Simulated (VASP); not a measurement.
Ta3SnO4: single point with PBE

The system is Ta3SnO4.

```xyz
8
Lattice="4.6361 0.0000 0.0000 0.0000 4.6361 0.0000 0.0000 0.0000 4.6361" Properties=species:S:1:pos:R:3 pbc="T T T"
Ta    0.0000    2.3181    2.3181
Ta    2.3181    0.0000    2.3181
Ta    2.3181    2.3181    0.0000
Sn    0.0000    0.0000    0.0000
O     2.3181    0.0000    0.0000
O     2.3181    2.3181    2.3181
O     0.0000    0.0000    2.3181
O     0.0000    2.3181    0.0000
```

- Program: VASP 6.6.1
- Task: single point
- Functional: PBE
- Potentials or basis: VASP PAW PBE potentials, release 64 (Ta_pv, Sn_d, O)
- Cutoff: 600 eV
- k mesh: 8 × 8 × 8
- Occupations: tetrahedron
- Spin: no spin polarisation
- Dipole correction: no
- Further INCAR settings: ALGO = Normal; EDIFF = 1e-06; NBANDS = 46

The pressure is 0.2 GPa and the band gap on the k mesh is zero (an odd number of electrons rules out a gap without spin polarisation).

Levels at points of the mesh, in eV from the Fermi level:
```csv
k point,band 34,band 35,band 36,band 37,band 38,band 39
"(0.00, 0.00, 0.00)",-3.69,-0.83,-0.41,-0.41,-0.41,0.47
"(0.50, 0.00, 0.00)",-0.87,-0.86,-0.86,-0.27,-0.27,0.86
"(0.50, 0.50, 0.00)",-0.21,-0.21,-0.11,-0.11,0.37,0.45
"(0.50, 0.50, 0.50)",0.41,0.49,0.49,0.49,1.13,1.21
```

It took 5.7 min on 1 thread of Intel Xeon 8481C, on a shared host, peak memory 0.35 GiB.

Caveat: spin-orbit coupling is left out, which moves the levels of the heavy elements; an odd number of electrons without spin polarisation forces a metal; a magnetic or distorted state may lie lower; tetrahedron occupations give inexact forces and stress in metals.
